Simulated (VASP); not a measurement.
A run of VASP 6.6.1:

The input INCAR:

```
SYSTEM = ZrH2
PREC = Accurate ; ENCUT = 500
EDIFF = 1E-6 ; ISMEAR = -1
SIGMA = 0.1 ; LREAL = .False.
LASPH = .True. ; NELM = 120
ALGO = Normal ; ISIF = 2
LWAVE = .False. ; LCHARG = .False.
NBANDS = 14 ; GGA_COMPAT = .False.
```

The input KPOINTS:

```
Automatic mesh
0
Gamma
  9 9 9
  0 0 0
```

The input POSCAR:

```
ZrH2
1.0
    0.0000000000      2.3685526847      2.3685526847
    2.3685526847      0.0000000000      2.3685526847
    2.3685526847      2.3685526847      0.0000000000
Zr H
1 2
Direct
    0.0000000000      0.0000000000      0.0000000000
    0.7500000000      0.7500000000      0.7500000000
    0.2500000000      0.2500000000      0.2500000000
```

Potentials or basis: VASP PAW LDA potentials, release 64 (Zr_sv, H).

The run is started by

```sh
$ cat potpaw_LDA.64/Zr_sv/POTCAR potpaw_LDA.64/H/POTCAR > POTCAR
$ mpirun -np 1 vasp_std > vasp.out
```

Hardware: 1 thread of Intel(R) Xeon(R) Platinum 8559C (Emerald Rapids), with other jobs on the host.

Estimate the wall time of this run.

Wall time 5.2 s on 1 thread of Intel(R) Xeon(R) Platinum 8559C (Emerald Rapids) (shared host), peak memory 0.12 GiB. Counts: scf iterations 12, k points 35.
